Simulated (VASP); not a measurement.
# YS (Fm-3m) in VASP: single point with LDA

Aim: the single point of YS with LDA.

Program: VASP 6.6.1. These are calculated values, not measurements. Logs are shortened: lines on timing, memory, paths and dates and some standing lists are left out, and cuts for length are marked.

**1. The cell of the first run**

It takes space group Fm-3m (No. 225, cubic). Conventional cell: a = 5.487 Å, b = 5.487 Å, c = 5.487 Å, α = 90.00°, β = 90.00°, γ = 90.00°. Within 3.6 Å of Y (site symmetry m-3m) lie 6 S at 2.74 Å. Within 3.6 Å of S (site symmetry m-3m) lie 6 Y at 2.74 Å.

**2. Single point, LDA, collinear spin, zero start**

Contents of INCAR:

```
ALGO = Normal
EDIFF = 1E-6
ENCUT = 500
GGA = CA
GGA_COMPAT = F
ISIF = 2
ISMEAR = -1
ISPIN = 2
LASPH = T
LCHARG = F
LMAXMIX = 4
LORBIT = 11
LREAL = F
LWAVE = F
MAGMOM = 0 0
NBANDS = 20
NELM = 200
PREC = Accurate
SIGMA = 0.1
```

Contents of KPOINTS:

```
k-points
0
Gamma
  7 7 7
```

Contents of POSCAR:

```
YS
1.0
    0.0000000000      2.7436500000      2.7436500000
    2.7436500000      0.0000000000      2.7436500000
    2.7436500000      2.7436500000      0.0000000000
Y S
1 1
Direct
    0.5000000000      0.5000000000      0.5000000000
    0.0000000000      0.0000000000      0.0000000000
```

Potentials or basis: VASP PAW LDA potentials, release 64 (Y_sv, S).

Run with:

```bash
cat potpaw_LDA.64/Y_sv/POTCAR potpaw_LDA.64/S/POTCAR > POTCAR
mpirun -np 1 vasp_std > vasp.out
```

OUTCAR:

```text
EDIFF = 1E-6
   ENCUT = 500
   GGA = CA
   ISIF = 2
   ISMEAR = -1
   ISPIN = 2
   LASPH = T
   LORBIT = 11
   LREAL = F
   NELM = 200
   PREC = Accurate

 ion  position               nearest neighbor table
   1  0.500  0.500  0.500-   2 2.74   2 2.74   2 2.74   2 2.74   2 2.74   2 2.74
   2  0.000  0.000  0.000-   1 2.74   1 2.74   1 2.74   1 2.74   1 2.74   1 2.74

  LATTYP: Found a face centered cubic cell.
 ALAT       =     5.4873000000

  Lattice vectors:

 A1 = (   0.0000000000,   2.7436500000,   2.7436500000)
 A2 = (   2.7436500000,   0.0000000000,   2.7436500000)
 A3 = (   2.7436500000,   2.7436500000,   0.0000000000)

Analysis of symmetry for initial positions (statically):
=====================================================================
 Subroutine PRICEL returns:
 Original cell was already a primitive cell.

 Routine SETGRP: Setting up the symmetry group for a
 face centered cubic supercell.

 Subroutine GETGRP returns: Found 48 space group operations
 (whereof 48 operations were pure point group operations)
 out of a pool of 48 trial point group operations.

The static configuration has the point symmetry O_h .

Analysis of symmetry for dynamics (positions and initial velocities):
=====================================================================
 Subroutine PRICEL returns:
 Original cell was already a primitive cell.

 Routine SETGRP: Setting up the symmetry group for a
 face centered cubic supercell.

 Subroutine GETGRP returns: Found 48 space group operations
 (whereof 48 operations were pure point group operations)
 out of a pool of 48 trial point group operations.

The dynamic configuration has the point symmetry O_h .

Analysis of structural, dynamic, and magnetic symmetry:
=====================================================================
 Subroutine PRICEL returns:
 Original cell was already a primitive cell.

 Routine SETGRP: Setting up the symmetry group for a
 face centered cubic supercell.

 Subroutine GETGRP returns: Found 48 space group operations
 (whereof 48 operations were pure point group operations)
 out of a pool of 48 trial point group operations.

The overall configuration has the point symmetry O_h .

 Subroutine INISYM returns: Found 48 space group operations
 (whereof 48 operations are pure point group operations),
 and found     1 'primitive' translations

----------------------------------------------------------------------------------------

                                     Primitive cell

  volume of cell :      41.3063

  direct lattice vectors                    reciprocal lattice vectors
     0.000000000  2.743650000  2.743650000    -0.182238988  0.182238988  0.182238988
     2.743650000  0.000000000  2.743650000     0.182238988 -0.182238988  0.182238988
     2.743650000  2.743650000  0.000000000     0.182238988  0.182238988 -0.182238988

  length of vectors
     3.880107040  3.880107040  3.880107040     0.315647187  0.315647187  0.315647187

  position of ions in fractional coordinates (direct lattice)
     0.500000000  0.500000000  0.500000000
     0.000000000  0.000000000  0.000000000

  ion indices of the primitive-cell ions
   primitive index   ion index
                 1           1
                 2           2

----------------------------------------------------------------------------------------

 KPOINTS: k-points

Automatic generation of k-mesh.
 Grid dimensions read from file:
 generate k-points for:    7    7    7

 Generating k-lattice:

  Cartesian coordinates                     Fractional coordinates (reciprocal lattice)
    -0.026034141  0.026034141  0.026034141     0.142857143  0.000000000  0.000000000
     0.026034141 -0.026034141  0.026034141     0.000000000  0.142857143  0.000000000
     0.026034141  0.026034141 -0.026034141     0.000000000  0.000000000  0.142857143

  Length of vectors
     0.045092455  0.045092455  0.045092455

  Shift w.r.t. Gamma in fractional coordinates (k-lattice)
     0.000000000  0.000000000  0.000000000

 Subroutine IBZKPT returns following result:
 ===========================================

 Found     20 irreducible k-points:

 Following reciprocal coordinates:
            Coordinates               Weight
  0.000000  0.000000  0.000000      1.000000
  0.142857  0.000000  0.000000      8.000000
  0.285714  0.000000  0.000000      8.000000
  0.428571  0.000000  0.000000      8.000000
  0.142857  0.142857  0.000000      6.000000
  0.285714  0.142857  0.000000     24.000000
[... 12 lines left out ...]
 -0.428571  0.428571  0.142857     24.000000
 -0.285714  0.428571  0.142857     24.000000
   k-points           NKPTS =     20   k-points in BZ     NKDIM =     20   number of bands    NBANDS=     20
   number of dos      NEDOS =    301   number of ions     NIONS =      2
   total plane-waves  NPLWV =  21952
   dimension x,y,z NGX =    28 NGY =   28 NGZ =   28
   dimension x,y,z NGXF=    56 NGYF=   56 NGZF=   56
   ions per type =               1   1
   NGX,Y,Z   is equivalent  to a cutoff of  12.00, 12.00, 12.00 a.u.
   NGXF,Y,Z  is equivalent  to a cutoff of  23.99, 23.99, 23.99 a.u.
 SYSTEM =  unknown system
   PREC   = accura    normal or accurate (medium, high low for compatibility)
   ISTART =      0    job   : 0-new  1-cont  2-samecut
   ICHARG =      2    charge: 1-file 2-atom 10-const
   ISPIN  =      2    spin polarized calculation?
   LNONCOLLINEAR =      F non collinear calculations
   LSORBIT =      F    spin-orbit coupling
   LASPH  =      T    aspherical Exc in radial PAW
   ENCUT  =  500.0 eV  36.75 Ry    6.06 a.u.   7.07  7.07  7.07*2*pi/ulx,y,z
   NELM   =    200;   NELMIN=  2; NELMDL= -5     # of ELM steps
   EDIFF  = 0.1E-05   stopping-criterion for ELM
   LREAL  =      F    real-space projection
   EDIFFG = 0.1E-04   stopping-criterion for IOM
   NSW    =      0    number of steps for IOM
   IBRION =     -1    ionic relax: 0-MD 1-quasi-New 2-CG
   NFREE  =      0    steps in history (QN), initial steepest desc. (CG)
   ISIF   =      2    stress and relaxation
   ISYM   =      2    0-nonsym 1-usesym 2-fastsym
   POTIM  = 0.5000    time-step for ionic-motion
   TEBEG  =    0.0;   TEEND  =   0.0 temperature during run
   PSTRESS=    0.0 pullay stress
   NELECT =      17.0000    total number of electrons
   NUPDOWN=      -1.0000    fix difference up-down
   EMIN   =  10.00;   EMAX   =-10.00  energy-range for DOS
   EFERMI =   0.00;   METHOD = LEGACY
   ISMEAR =    -1;   SIGMA  =   0.10  broadening in eV -4-tet -1-fermi 0-gaus
   EFERMI_NEDOS =   21; number of points for ismear=-14 and -15
   IALGO  =     38    algorithm
   IMIX   =      4    mixing-type and parameters
     AMIX     =   0.40;   BMIX     =  1.00
     AMIX_MAG =   1.60;   BMIX_MAG =  1.00
  volume/ion in A,a.u.               =      20.65       139.37
  Fermi-wavevector in a.u.,A,eV,Ry     =   1.217734  2.301184 20.175754  1.482876
  Thomas-Fermi vector in A             =   2.353044
   LORBIT       =     11    0 simple, 1 ext, 2 COOP (PROOUT), +10 PAW based schemes
   GGA     = CA    functional components
   LHFCALC =     F    Hartree Fock is set to
   AEXX    =    0.0000 exact exchange contribution
   IVDW    =     0    specifies the selected vdW correction
   LEPSILON=     F    determine dielectric tensor
   LRPA    =     F    only Hartree local field effects (RPA)
 spin polarized calculation
  energy-cutoff  :      500.00
  volume of cell :       41.31
 maximum number of plane-waves:      1067
   NGX = 15   NGY = 15   NGZ = 15

 number of electron      16.9999999 magnetization       0.0000155

 number of electron      16.9999999 magnetization      -0.0000047

 Free energy of the ion-electron system (eV)
  ---------------------------------------------------
  ext. energy  EPLUGINS =         0.00000000
  ---------------------------------------------------
  free energy    TOTEN  =       -16.03211298 eV

  energy without entropy =      -16.00008048  energy(sigma->0) =      -16.01609673

 E-fermi :   6.7499     XC(G=0): -10.7853

 val. band max:        6.6603786449   @ k =   0.1429   0.0000   0.0000
 cond. band min:       6.8521369939   @ k =   0.1429   0.0000   0.0000
 fundamental gap:      0.1917583490
 Fermi energy:         6.7498893079

 spin component 1

 k-point     1 :       0.0000    0.0000    0.0000
  band No.  band energies     occupation
      1     -36.4309      1.00000
      2     -16.4917      1.00000
      3     -16.4917      1.00000
      4     -16.4917      1.00000
      5      -8.3440      1.00000
      6       3.3133      1.00000
[... 12 lines left out ...]
     19      22.5361      0.00000
     20      22.5361      0.00000
[... 415 lines left out ...]
 k-point    20 :      -0.2857    0.4286    0.1429
  band No.  band energies     occupation
      1     -36.3914      1.00000
      2     -16.7391      1.00000
      3     -16.7336      1.00000
      4     -16.6118      1.00000
      5      -7.3978      1.00000
      6       1.0000      1.00000
[... 12 lines left out ...]
     19      18.8692      0.00000
     20      19.7733      0.00000
 Fermi energy:         6.7498893079

 spin component 2

 k-point     1 :       0.0000    0.0000    0.0000
  band No.  band energies     occupation
      1     -36.4309      1.00000
      2     -16.4917      1.00000
      3     -16.4917      1.00000
      4     -16.4917      1.00000
      5      -8.3440      1.00000
      6       3.3133      1.00000
[... 12 lines left out ...]
     19      22.5361      0.00000
     20      22.5361      0.00000
[... 415 lines left out ...]
 k-point    20 :      -0.2857    0.4286    0.1429
  band No.  band energies     occupation
      1     -36.3914      1.00000
      2     -16.7391      1.00000
      3     -16.7336      1.00000
      4     -16.6118      1.00000
      5      -7.3978      1.00000
      6       1.0000      1.00000
[... 12 lines left out ...]
     19      18.8692      0.00000
     20      19.7733      0.00000

------------------------ aborting loop because EDIFF is reached ----------------------------------------

  FORCE on cell =-STRESS in cart. coord.  units (eV):
  Direction    XX          YY          ZZ          XY          YZ          ZX
  --------------------------------------------------------------------------------------
  -------------------------------------------------------------------------------------
  Total       -0.9641665     -0.9641665     -0.9641665     -0.0000000      0.0000000      0.0000000
  in kB      -37.3978371    -37.3978371    -37.3978371     -0.0000000      0.0000000      0.0000000
  external PRESSURE =     -37.3978371 kB  Pullay stress =       0.0000000 kB

 VOLUME and BASIS-vectors are now :
 -----------------------------------------------------------------------------
  energy-cutoff  :      500.00
  volume of cell :       41.31
      direct lattice vectors                 reciprocal lattice vectors
     0.000000000  2.743650000  2.743650000    -0.182238988  0.182238988  0.182238988
     2.743650000  0.000000000  2.743650000     0.182238988 -0.182238988  0.182238988
     2.743650000  2.743650000  0.000000000     0.182238988  0.182238988 -0.182238988

 POSITION                                       TOTAL-FORCE (eV/Angst)
 -----------------------------------------------------------------------------------
      2.74365      2.74365      2.74365        -0.000000     -0.000000     -0.000000
      0.00000      0.00000      0.00000         0.000000      0.000000      0.000000
 -----------------------------------------------------------------------------------
    total drift:                                0.000000      0.000000      0.000000

  FREE ENERGIE OF THE ION-ELECTRON SYSTEM (eV)
  ---------------------------------------------------
  free  energy   TOTEN  =       -16.0321129751 eV

  energy  without entropy=      -16.0000804831  energy(sigma->0) =      -16.01609673

 total charge

# of ion       s       p       d       f       tot
--------------------------------------------------
    1        2.153   6.337   1.152   0.064   9.706
    2        1.311   2.460   0.000   0.000   3.771
--------------------------------------------------
tot          3.464   8.798   1.152   0.064  13.478

 magnetization (x)

# of ion       s       p       d       f       tot
--------------------------------------------------
    1       -0.000   0.000  -0.000  -0.000   0.000
    2       -0.000   0.000   0.000   0.000   0.000
--------------------------------------------------
tot         -0.000   0.000  -0.000  -0.000   0.000
```

It took 43 s on 1 thread of Intel Xeon (Emerald Rapids), shared host; peak memory 0.17 GiB.

Results:

- Free energy: -16.0321 eV
- Pressure: -3.7 GPa
- Net moment: 0.00 μB per cell
- Valence electrons inside the program's atomic spheres: Y 9.71; S 3.77

Caveat: the cell stands under tension; no moment was typed at the start, so none could form.
